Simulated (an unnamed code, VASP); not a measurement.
WF in VASP and in the unnamed code

```
CELL_PARAMETERS angstrom
1.34743 0.77794 5.00108
-1.34743 0.77794 5.00108
0.00000 -1.55587 5.00108
ATOMIC_POSITIONS crystal
W 0.81412 0.81412 0.81412
F 0.93712 0.93712 0.93712
```

Alike in both runs: task single point; functional PBE; k mesh 11 × 11 × 11; occupations fermi-dirac, width 0.05 eV; no spin polarisation.

|  | VASP | unnamed code |
| --- | --- | --- |
| version | VASP 6.6.1 | unnamed code |
| potentials or method | VASP PAW PBE potentials, release 64 (W_sv, F) | unnamed-code PAW soft_1 |
| plane-wave cutoff (eV) | 600 | 420 |
| valence electrons in the cell | 21 | 21 |

```csv
,VASP,unnamed code,unnamed code less VASP
gap on the k mesh at the Fermi level (eV),none,none,-
pressure (GPa),9.2,7.8,-1.44
"traceless stress, the component that is largest in VASP (GPa)",2.79,0.30,-2.490
rms of the force components (eV/Å),0.728,0.463,-0.2649
```

Atom by atom the forces differ by 0.265 eV/Å (rms over components). A gap of «none» marks a metal or a gap that the smearing closes.

Spin-orbit coupling is off throughout.

How long it took:

- unnamed code: 5 s of wall time on 1 thread of an Intel Xeon at 2.3 GHz, started by `dft run input.yaml --threads 1 --pin off --max-ram 3584MiB --backend cpu --events-out ev --progress --plain --runs-dir out`.

Each run was timed once on a shared host, so it is rough. A run may also have computed things that aren't shown. The unnamed code was a development build.
